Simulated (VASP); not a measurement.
# Mo (Fd-3m) in VASP: notebook, part 2 of 2

VASP 6.6.1. The steps go on from the part before.

### Step 3. Electric field gradients, PBE

Input file INCAR:

```
PREC = Accurate ; ENCUT = 520
EDIFF = 1E-8 ; ISMEAR = -1
SIGMA = 0.05 ; LREAL = F
LASPH = T ; NELM = 80
ALGO = Normal ; ISIF = 2
LWAVE = F ; LCHARG = F
GGA = PE ; LEFG = T
NBANDS = 21
```

Input file KPOINTS:

```
regular mesh
0
Gamma
  11 11 11
```

Input file POSCAR:

```
Mo
1.0
    0.0000000000      2.8440351594      2.8440351594
    2.8440351594      0.0000000000      2.8440351594
    2.8440351594      2.8440351594      0.0000000000
Mo
2
Direct
    0.0000000000      0.0000000000      0.0000000000
    0.2500000000      0.2500000000      0.2500000000
```

Potentials or basis: VASP PAW PBE potentials, release 64 (Mo_sv).

Command:

```sh
$ cat potpaw_PBE.64/Mo_sv/POTCAR > POTCAR
$ mpirun -np 1 vasp_std > vasp.out
```

OUTCAR:

```text
PREC = Accurate
   ENCUT = 520
   EDIFF = 1E-8
   ISMEAR = -1
   LREAL = F
   LASPH = T
   NELM = 80
   ISIF = 2
   GGA = PE

 ion  position               nearest neighbor table
   1  0.000  0.000  0.000-   2 2.46   2 2.46   2 2.46   2 2.46
   2  0.250  0.250  0.250-   1 2.46   1 2.46   1 2.46   1 2.46

  LATTYP: Found a face centered cubic cell.
 ALAT       =     5.6880703188

  Lattice vectors:

 A1 = (   0.0000000000,   2.8440351594,   2.8440351594)
 A2 = (   2.8440351594,   0.0000000000,   2.8440351594)
 A3 = (   2.8440351594,   2.8440351594,   0.0000000000)

Analysis of symmetry for initial positions (statically):
=====================================================================
 Subroutine PRICEL returns:
 Original cell was already a primitive cell.

 Routine SETGRP: Setting up the symmetry group for a
 face centered cubic supercell.

 Subroutine GETGRP returns: Found 48 space group operations
 (whereof 24 operations were pure point group operations)
 out of a pool of 48 trial point group operations.

The static configuration has the point symmetry T_d .
 The point group associated with its full space group is O_h .

Analysis of symmetry for dynamics (positions and initial velocities):
=====================================================================
 Subroutine PRICEL returns:
 Original cell was already a primitive cell.

 Routine SETGRP: Setting up the symmetry group for a
 face centered cubic supercell.

 Subroutine GETGRP returns: Found 48 space group operations
 (whereof 24 operations were pure point group operations)
[... 148 lines left out ...]

  energy without entropy =      -17.40343982  energy(sigma->0) =      -17.41478255

 E-fermi :   6.8918     XC(G=0): -10.8505

 val. band max:        6.8812292701   @ k =   0.3636   0.1818   0.0000
 cond. band min:       6.8920899599   @ k =  -0.2727   0.2727   0.0000
 fundamental gap:      0.0108606898
 Fermi energy:         6.8917517120

 k-point     1 :       0.0000    0.0000    0.0000
  band No.  band energies     occupation
      1     -53.5650      2.00000
      2     -52.8855      2.00000
      3     -27.9640      2.00000
      4     -27.9640      2.00000
      5     -27.9640      2.00000
      6     -26.8597      2.00000
[... 565 lines left out ...]
     20      15.5323      0.00000
     21      15.7410      0.00000

 [... further k-points ...]
[... 5 lines left out ...]
  --------------------------------------------------------------------------------------
  -------------------------------------------------------------------------------------
  Total        0.1101297      0.1101297      0.1101297      0.0000000     -0.0000000     -0.0000000
  in kB        3.8351316      3.8351316      3.8351316      0.0000000     -0.0000000     -0.0000000
  external PRESSURE =       3.8351316 kB  Pullay stress =       0.0000000 kB

 VOLUME and BASIS-vectors are now :
 -----------------------------------------------------------------------------
  energy-cutoff  :      520.00
  volume of cell :       46.01
      direct lattice vectors                 reciprocal lattice vectors
     0.000000000  2.844035159  2.844035159    -0.175806547  0.175806547  0.175806547
     2.844035159  0.000000000  2.844035159     0.175806547 -0.175806547  0.175806547
     2.844035159  2.844035159  0.000000000     0.175806547  0.175806547 -0.175806547

 POSITION                                       TOTAL-FORCE (eV/Angst)
 -----------------------------------------------------------------------------------
      0.00000      0.00000      0.00000         0.000000      0.000000      0.000000
      1.42202      1.42202      1.42202        -0.000000     -0.000000     -0.000000
 -----------------------------------------------------------------------------------
    total drift:                                0.000000     -0.000000      0.000000

  FREE ENERGIE OF THE ION-ELECTRON SYSTEM (eV)
  ---------------------------------------------------
  free  energy   TOTEN  =       -17.4261252892 eV

  energy  without entropy=      -17.4034398193  energy(sigma->0) =      -17.41478255

 Electric field gradients (V/A^2)
---------------------------------------------------------------------
 ion       V_xx      V_yy      V_zz      V_xy      V_xz      V_yz
---------------------------------------------------------------------
   1      -0.000    -0.000     0.000    -0.000    -0.000    -0.000
   2      -0.000     0.000     0.000    -0.000    -0.000    -0.000
---------------------------------------------------------------------

 Electric field gradients after diagonalization (V/A^2)
 (convention: |V_zz| > |V_xx| > |V_yy|)
----------------------------------------------------------------------
 ion       V_xx      V_yy      V_zz     asymmetry (V_yy - V_xx)/ V_zz
----------------------------------------------------------------------
   1       0.000     0.000    -0.000       0.000
   2       0.000     0.000    -0.000       0.000
----------------------------------------------------------------------

           NMR quadrupolar parameters

 Cq : quadrupolar parameter    Cq=e*Q*V_zz/h
 eta: asymmetry parameters     (V_yy - V_xx)/ V_zz
 Q  : nuclear electric quadrupole moment in mb (millibarn)
----------------------------------------------------------------------
 ion       Cq(MHz)       eta       Q (mb)
----------------------------------------------------------------------
   1      -0.000       0.000       1.000
   2      -0.000       0.000       1.000
----------------------------------------------------------------------
```

OSZICAR:

```text
N       E                     dE             d eps       ncg     rms          rms(c)
DAV:   1     0.279449895044E+03    0.27945E+03   -0.16755E+04  2360   0.133E+03
DAV:   2    -0.113538930227E+02   -0.29080E+03   -0.28246E+03  2671   0.412E+02
DAV:   3    -0.176342406862E+02   -0.62803E+01   -0.60948E+01  2844   0.592E+01
DAV:   4    -0.176881461030E+02   -0.53905E-01   -0.53812E-01  2512   0.549E+00
DAV:   5    -0.176885993163E+02   -0.45321E-03   -0.45317E-03  2829   0.516E-01    0.126E+01
DAV:   6    -0.174607060078E+02    0.22789E+00   -0.57566E-01  2552   0.619E+00    0.515E+00
DAV:   7    -0.174294977596E+02    0.31208E-01   -0.76377E-02  2751   0.252E+00    0.124E+00
DAV:   8    -0.174260257387E+02    0.34720E-02   -0.10104E-02  2462   0.697E-01    0.129E-01
DAV:   9    -0.174260969377E+02   -0.71199E-04   -0.13458E-04  2721   0.946E-02    0.436E-02
DAV:  10    -0.174261257076E+02   -0.28770E-04   -0.19280E-05  2577   0.399E-02    0.956E-03
DAV:  11    -0.174261252765E+02    0.43111E-06   -0.70758E-07  2865   0.553E-03    0.435E-03
DAV:  12    -0.174261252492E+02    0.27244E-07   -0.15327E-07  2587   0.377E-03    0.370E-04
DAV:  13    -0.174261252688E+02   -0.19565E-07   -0.46688E-09  1842   0.429E-04    0.851E-05
DAV:  14    -0.174261252901E+02   -0.21321E-07   -0.34945E-10  1401   0.165E-04    0.214E-05
DAV:  15    -0.174261252892E+02    0.89449E-09   -0.61552E-11  1286   0.640E-05
   1 F= -.17426125E+02 E0= -.17414783E+02  d E =-.226855E-01
```

stdout:

```text
POSCAR found type information on POSCAR Mo
 POSCAR found :  1 types and       2 ions
 scaLAPACK will be used
 LDA part: xc-table for (Slater+PW92), standard interpolation
 POSCAR, INCAR and KPOINTS ok, starting setup
 FFT: planning ... GRIDC
 FFT: planning ... GRID_SOFT
 FFT: planning ... GRID
 WAVECAR not read
 entering main loop
ion   1

ion   2
```

Run time: 89 s. Hardware: 1 thread of Intel Xeon 8259CL, shared host; peak memory 0.19 GiB.

What came out:

| Property | Result |
| --- | --- |
| Free energy | -17.4261 eV |
| Pressure | 0.4 GPa |
| Band gap on the k mesh | zero (bands 14 and 15 overlap by 0.46 eV) |
| Largest electric field gradient by atom | zero within the noise of the run |
